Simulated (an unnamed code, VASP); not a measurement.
One calculation of Hf, two programs

```
Hf
1.0
     3.11840    0.00000    0.00000
    -1.55920    2.70061    0.00000
     0.00000    0.00000    4.94755
Hf
2
Direct
  0.33333 0.66667 0.25000
  0.66667 0.33333 0.75000
```

Alike in both runs: task single point; functional LDA; k mesh 2 × 2 × 1; occupations fermi-dirac, width 0.1 eV; no spin polarisation.

```csv
,VASP,unnamed code
version,VASP 6.6.1,unnamed code
potentials or method,"VASP PAW LDA potentials, release 64 (Hf_pv), cutoff 520 eV","plane waves (420 eV) with PAW, scalar-relativistic"
valence electrons in the cell,20,52
```

|  | VASP | unnamed code | unnamed code less VASP |
| --- | --- | --- | --- |
| pressure (GPa) | -5.1 | -5.2 | -0.13 |
| traceless stress, the component that is largest in VASP (GPa) | -24.89 | -24.77 | +0.124 |

LDA's correlation is that of Perdew and Zunger in VASP and of Perdew and Wang (1992) in the unnamed code. VASP's potentials hold 20 valence electrons a cell and the unnamed code's 52, so a difference there can come from the potentials and not from the codes.

The k mesh is coarse, so the values compare programs but aren't converged. Spin-orbit coupling is off throughout.

Time and hardware:

|  | VASP | unnamed code |
| --- | --- | --- |
| wall time | not given | 0.32 s |
| run on | 1 core | 2 threads |
| processor | AMD EPYC 7R13 | Arm Neoverse V2 |
| launch command | `mpirun -np 1 vasp_std > vasp.out` | `dft run input.yaml --threads 2 --pin off --max-ram 5120MiB --backend cpu --events-out ev --progress --plain --runs-dir out` |

Each run was timed once on a host shared with other jobs, which can slow it. A run may also have computed things that aren't shown. The unnamed code was a development build. These times show the scale of the cost.
